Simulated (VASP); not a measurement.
# Ru: single point with HSE06

Crystal: Ru.

```
Ru
1.0
     0.00000    1.85278    1.85278
     1.85278    0.00000    1.85278
     1.85278    1.85278    0.00000
Ru
1
Cartesian
  0.0000 0.0000 0.0000
```

This isn't the form of Ru at room conditions, which is hcp.

```yaml
Program: VASP 6.6.1
Task: single point
Functional: HSE06
Potentials_or_basis: VASP PAW PBE potentials, release 64 (Ru_pv)
Cutoff: 520 eV
k_mesh: 6 × 6 × 6
Occupations: fermi-dirac, width 0.1 eV
Spin: no spin polarisation
```

| Item | Value |
| --- | --- |
| Pressure | 20.1 GPa |
| Band gap on the k mesh | zero (bands 7 and 8 overlap by 4.89 eV) |

Levels at points of the mesh, in eV from the Fermi level:
```
           k point  band 4  band 5  band 6  band 7  band 8  band 9  band 10  band 11
(0.00, 0.00, 0.00)   -9.41   -3.49   -3.49   -3.49   -0.72   -0.72    14.20    15.91
(0.50, 0.00, 0.00)   -7.67   -3.83   -3.83    1.02    2.21    2.21    12.08    14.21
(0.50, 0.50, 0.00)   -8.26   -7.61    1.86    2.92    2.92    4.08    14.20    14.94
```

Wall time 12 min on 1 thread of Intel(R) Xeon(R) Platinum 8488C (Sapphire Rapids), with other jobs on the host, peak memory 0.23 GiB.

Caveat: the k points lie up to 0.49 Å⁻¹ apart, too coarse for converged energies and pressures of a metal; the PAW data sets were made with another functional, which shifts forces and pressure a little.
